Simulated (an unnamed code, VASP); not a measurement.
**Two plane-wave programs on CuHg7Te8**

INCAR

```
SYSTEM = CuHg7Te8
PREC     = Accurate       ! precision mode
ENCUT    = 520            ! plane-wave cutoff, eV
EDIFF    = 1E-6           ! SCF threshold, eV
ISMEAR   = 0              ! smearing method
SIGMA    = 0.05           ! smearing width, eV
LREAL    = Auto         
LASPH    = .True.         ! aspherical terms in the spheres
NELM     = 150            ! most SCF steps
ALGO     = Normal         ! electronic algorithm
ISIF     = 2              ! what is computed and relaxed
LWAVE    = .False.        ! write WAVECAR
LCHARG   = .False.        ! write CHGCAR
ISPIN    = 2              ! spin polarisation
MAGMOM   = 0 0 0 0 0 0 0 0 0 0 0 0 0 0 0 0 ! initial moments
LORBIT   = 11             ! projections on sites
LMAXMIX  = 4              ! l up to which the mixer works
LDAU     = .True.         ! DFT+U
LDAUTYPE = 2            
LDAUL    = 2 -1 -1        ! shell
LDAUU    = 5 0 0          ! U, eV
LDAUJ    = 0 0 0        
LDAUPRINT= 1            
GGA      = PS             ! functional
NBANDS   = 90             ! bands
LUSENCCL = .False.
```

File KPOINTS:

```
regular mesh
0
Gamma
  3 3 3
  0 0 0
```

File POSCAR:

```
CuHg7Te8
1.0
    0.0000000000      6.4530000000      6.4530000000
    6.4530000000      0.0000000000      6.4530000000
    6.4530000000      6.4530000000      0.0000000000
Cu Hg Te
1 7 8
Direct
    1.0000000000      1.0000000000      0.0000000000
    0.0071346836      0.0071346836      0.4928653164
    0.0071346836      0.4928653164      0.0071346836
    0.0071346836      0.4928653164      0.4928653164
    0.4928653164      0.0071346836      0.0071346836
    0.4928653164      0.0071346836      0.4928653164
    0.4928653164      0.4928653164      0.0071346836
    0.5000000000      0.5000000000      0.5000000000
    0.1166602840      0.1166602840      0.1166602840
    0.1166602840      0.1166602840      0.6500191480
    0.1166602840      0.6500191480      0.1166602840
    0.1225438790      0.6258187070      0.6258187070
    0.6500191480      0.1166602840      0.1166602840
    0.6258187070      0.1225438790      0.6258187070
    0.6258187070      0.6258187070      0.1225438790
    0.6258187070      0.6258187070      0.6258187070
```

Input for the unnamed code:

```yaml
crystal:
  lattice:
    - [0.0, 6.453, 6.453]
    - [6.453, 0.0, 6.453]
    - [6.453, 6.453, 0.0]
  atoms:
    - { symbol: Cu, position: [1.0, 1.0, 0.0], spin: 1.0 }
    - { symbol: Hg, position: [0.0071346836, 0.0071346836, 0.4928653164] }
    - { symbol: Hg, position: [0.0071346836, 0.4928653164, 0.0071346836] }
    - { symbol: Hg, position: [0.0071346836, 0.4928653164, 0.4928653164] }
    - { symbol: Hg, position: [0.4928653164, 0.0071346836, 0.0071346836] }
    - { symbol: Hg, position: [0.4928653164, 0.0071346836, 0.4928653164] }
    - { symbol: Hg, position: [0.4928653164, 0.4928653164, 0.0071346836] }
    - { symbol: Hg, position: [0.5, 0.5, 0.5] }
    - { symbol: Te, position: [0.116660284, 0.116660284, 0.116660284] }
    - { symbol: Te, position: [0.116660284, 0.116660284, 0.650019148] }
    - { symbol: Te, position: [0.116660284, 0.650019148, 0.116660284] }
    - { symbol: Te, position: [0.122543879, 0.625818707, 0.625818707] }
    - { symbol: Te, position: [0.650019148, 0.116660284, 0.116660284] }
    - { symbol: Te, position: [0.625818707, 0.122543879, 0.625818707] }
    - { symbol: Te, position: [0.625818707, 0.625818707, 0.122543879] }
    - { symbol: Te, position: [0.625818707, 0.625818707, 0.625818707] }
basis:
  ecutwfc: 420
  ecutrho_ratio: 4
kpoints:
  mp_grid: { grid: [3, 3, 3] }
hamiltonian:
  xc: pbesol
  hubbard:
    sites:
      - { site: 0, l: d, u_eff: 5.0, starting_ns: [{ spin: up, occupation_matrix: s0up }, { spin: down, occupation_matrix: s0down }] }
    occupation_matrices:
      s0up:
        matrix:
          - [0.97, 0.0, 0.0, 0.0, 0.0]
          - [0.0, 0.97, 0.0, 0.0, 0.0]
          - [0.0, 0.0, 0.97, 0.0, 0.0]
          - [0.0, 0.0, 0.0, 0.97, 0.0]
          - [0.0, 0.0, 0.0, 0.0, 0.97]
      s0down:
        matrix:
          - [0.97, 0.0, 0.0, 0.0, 0.0]
          - [0.0, 0.97, 0.0, 0.0, 0.0]
          - [0.0, 0.0, 0.02, 0.0, 0.0]
          - [0.0, 0.0, 0.0, 0.97, 0.0]
          - [0.0, 0.0, 0.0, 0.0, 0.97]
    ns_hold: until_converged
scf:
  occupations: { method: gaussian, width: 0.05 }
  lower_state_search: "off"
  max_iter: 150
output:
  forces: true
  stress: true
  eigenvalues: true
  populations: true
  hubbard: { sites: [{ site: 0, l: d }] }
magnetization:
  spin_polarized: true
```

Alike in both runs: task single point; functional PBEsol; k mesh 3 × 3 × 3; occupations gaussian, width 0.05 eV; collinear spin; Hubbard terms Cu d U = 5.0 eV.

|  | VASP | unnamed code |
| --- | --- | --- |
| version | VASP 6.6.1 | unnamed code |
| potentials or method | VASP PAW PBE potentials, release 64 (Cu, Hg, Te) | scalar-relativistic, plane waves, PAW |
| plane-wave cutoff (eV) | 520 | 420 |
| valence electrons in the cell | 143 | 287 |

|  | VASP | unnamed code | unnamed code less VASP |
| --- | --- | --- | --- |
| gap on the k mesh at the Fermi level (eV) | none | none | - |
| pressure (GPa) | -0.8 | -0.9 | -0.08 |
| rms of the force components (eV/Å) | 0.020 | 0.002 | -0.0180 |

VASP's potentials were made for PBE, not for PBEsol. The programs project onto different local orbitals, so the same U acts differently, and such runs can settle in different states. Atom by atom the forces differ by 0.020 eV/Å (rms over components). A gap of «none» marks a metal or a gap that the smearing closes. VASP's potentials hold 143 valence electrons a cell and the unnamed code's 287, so a difference there can come from the potentials and not from the codes. The unnamed code's warnings: filled band counts differ across k points, seeded moment not kept, specified occupation not kept, symmetry narrowed by occupation matrices.

Spin-orbit coupling is off throughout.

Run times:

|  | unnamed code | VASP |
| --- | --- | --- |
| wall time | 131 s | not given |
| run on | 8 threads | 1 MPI rank |
| processor | AMD EPYC 7R43 (Zen 3) | AMD EPYC 7R13 (Zen 3) |
| GPUs | none | 1 NVIDIA H100 GPU |
| launch command | `dft run input.yaml --threads 8 --pin off --max-ram 16384MiB --backend cpu --events-out ev --progress --plain --runs-dir out` | `mpirun -np 1 vasp_std > vasp.out` |

Each run was timed once on a shared host, so it is rough. A time includes anything else that the run computed. The unnamed code was a development build.
